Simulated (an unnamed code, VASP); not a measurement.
**Pt in VASP and in the unnamed code**

Contents of INCAR:

```
PREC = Accurate
ENCUT = 520
EDIFF = 1E-7
ISMEAR = 1
SIGMA = 0.1
LREAL = False
LASPH = True
NELM = 80
ALGO = Normal
ISIF = 2
LWAVE = False
LCHARG = True
GGA = PE
LELF = True
LVHAR = True
NBANDS = 11
```

Contents of KPOINTS:

```
regular mesh
0
Gamma
  35 35 35
```

The input POSCAR:

```
Pt
1.0
    0.0000000000      1.9847816870      1.9847816870
    1.9847816870      0.0000000000      1.9847816870
    1.9847816870      1.9847816870      0.0000000000
Pt
1
Direct
    0.0000000000      0.0000000000      0.0000000000
```

Input for the unnamed code:

```yaml
crystal:
  lattice:
    - [0.0, 1.984781687, 1.984781687]
    - [1.984781687, 0.0, 1.984781687]
    - [1.984781687, 1.984781687, 0.0]
  atoms:
    - { symbol: Pt, position: [0.0, 0.0, 0.0] }
kpoints:
  mp_grid: { grid: [35, 35, 35] }
scf:
  occupations: { method: cold, width: 0.1 }
hamiltonian:
  xc: pbe
  pseudopotentials: { kind: paw }
output:
  forces: true
  stress: true
  populations: false
```

Alike in both runs: task single point; functional PBE; k mesh 35 × 35 × 35; no spin polarisation.

|  | VASP | unnamed code |
| --- | --- | --- |
| version | VASP 6.6.1 | unnamed code |
| potentials or method | VASP PAW PBE potentials, release 64 (Pt) | plane-wave PAW, scalar-relativistic |
| plane-wave cutoff (eV) | 520 | 420 |
| occupations | methfessel-paxton of order 1, width 0.1 eV | cold, width 0.1 eV |
| valence electrons in the cell | 10 | 18 |

The unnamed code gave:

- pressure (GPa): 0.0

Q: What did VASP give for the same quantities?

A: Pressure (GPa): -0.5.

VASP's potentials hold 10 valence electrons a cell and the unnamed code's 18, so a difference there can come from the potentials and not from the codes.

Spin-orbit coupling is off throughout.

How long it took:

|  | VASP | unnamed code |
| --- | --- | --- |
| wall time | not given | 3.2 s |
| run on | 1 core | 4 threads |
| processor | Intel Xeon 6975P-C (Granite Rapids) | Intel Xeon at 2.7 GHz |
| launch command | `mpirun -np 1 vasp_std > vasp.out` | `dft run input.yaml --threads 4 --pin off --max-ram 10240MiB --backend cpu --events-out ev --progress --plain --runs-dir out` |

Each time is that of a single run on a host shared with other jobs, which can slow it. A run may also have computed things that aren't shown. The unnamed code was a development build. These times show the scale of the cost.
